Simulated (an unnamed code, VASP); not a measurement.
## Two plane-wave programs on MoS2

The input INCAR:

```
SYSTEM = MoS2
PREC = Accurate
ENCUT = 400
EDIFF = 1E-6
ISMEAR = 0
SIGMA = 0.04
LREAL = .False.
LASPH = .True.
NELM = 120
ALGO = Normal
ISIF = 2
LWAVE = .False.
LCHARG = .False.
LDIPOL = .True.
IDIPOL = 3
DIPOL = 0.5 0.5 0.381
GGA = PS
IVDW = 12
NBANDS = 20
GGA_COMPAT = .False.
NELMDL = -8
```

Contents of KPOINTS:

```
Automatic mesh
0
Gamma
  12 12 1
  0 0 0
```

POSCAR

```
MoS2
1.0
    3.1756121863      0.0000000000      0.0000000000
   -1.5878060932      2.7501608259      0.0000000000
    0.0000000000      0.0000000000     24.5200000000
S Mo
2 1
Direct
    0.6666666667      0.3333333333      0.3179365271
    0.6666666667      0.3333333333      0.4436208023
    0.3333333333      0.6666666667      0.3809165949
```

Input for the unnamed code:

```yaml
crystal:
  lattice:
    - [3.1756121863, 0.0, 0.0]
    - [-1.5878060932, 2.7501608259, 0.0]
    - [0.0, 0.0, 24.52]
  atoms:
    - { symbol: S, position: [0.6666666667, 0.3333333333, 0.3179365271] }
    - { symbol: Mo, position: [0.3333333333, 0.6666666667, 0.3809165949] }
    - { symbol: S, position: [0.6666666667, 0.3333333333, 0.4436208023] }
basis:
  ecutwfc: 420
kpoints:
  mp_grid: { grid: [12, 12, 1] }
hamiltonian:
  xc: pbesol
  dispersion: d3bj
  pseudopotentials: { kind: paw, paw: { folder: soft_1 } }
scf:
  occupations: { method: gaussian, width: 0.04 }
  n_extra_bands: 7
  max_iter: 160
output:
  forces: true
  eigenvalues: true
  write_density: true
  write_potential: true
  elf: true
  volumetric_format: npy
efield:
  axis: 3
  dipole_correction: true
```

Alike in both runs: task single point; functional PBEsol; dispersion D3(BJ); k mesh 12 × 12 × 1; occupations gaussian, width 0.04 eV; no spin polarisation.

|  | VASP | unnamed code |
| --- | --- | --- |
| version | VASP 6.6.1 | unnamed code |
| potentials or method | VASP PAW PBE potentials, release 64 (S, Mo_sv) | scalar-relativistic, plane waves, PAW |
| plane-wave cutoff (eV) | 400 | 420 |
| valence electrons in the cell | 26 | 26 |

The unnamed code gave:

```
gap on the k mesh at the Fermi level (eV) : 1.56
least direct gap on the mesh (eV)         : 1.67
rms of the force components (eV/Å)        : 0.051
```

Problem. What did VASP give for the same quantities?

Solution. gap on the k mesh at the Fermi level (eV): 1.57; least direct gap on the mesh (eV): 1.67; rms of the force components (eV/Å): 0.052.

VASP's potentials were made for PBE, not for PBEsol, and the unnamed code warns of the same on its side. The unnamed code's warnings: xc potential rough in thin density.

Time and hardware:

|  | unnamed code | VASP |
| --- | --- | --- |
| wall time | 3.3 s | not given |
| run on | 2 threads | 1 core |
| processor | Intel Xeon 6975P-C (Granite Rapids) | Intel Xeon 8259CL |
| launch command | `dft run input.yaml --threads 2 --pin off --max-ram 5120MiB --backend cpu --events-out ev --progress --plain --runs-dir out` | `mpirun -np 1 vasp_std > vasp.out` |

Each run was timed once on a shared host, so it is rough. A run may also have computed things that aren't shown. The unnamed code was a development build.
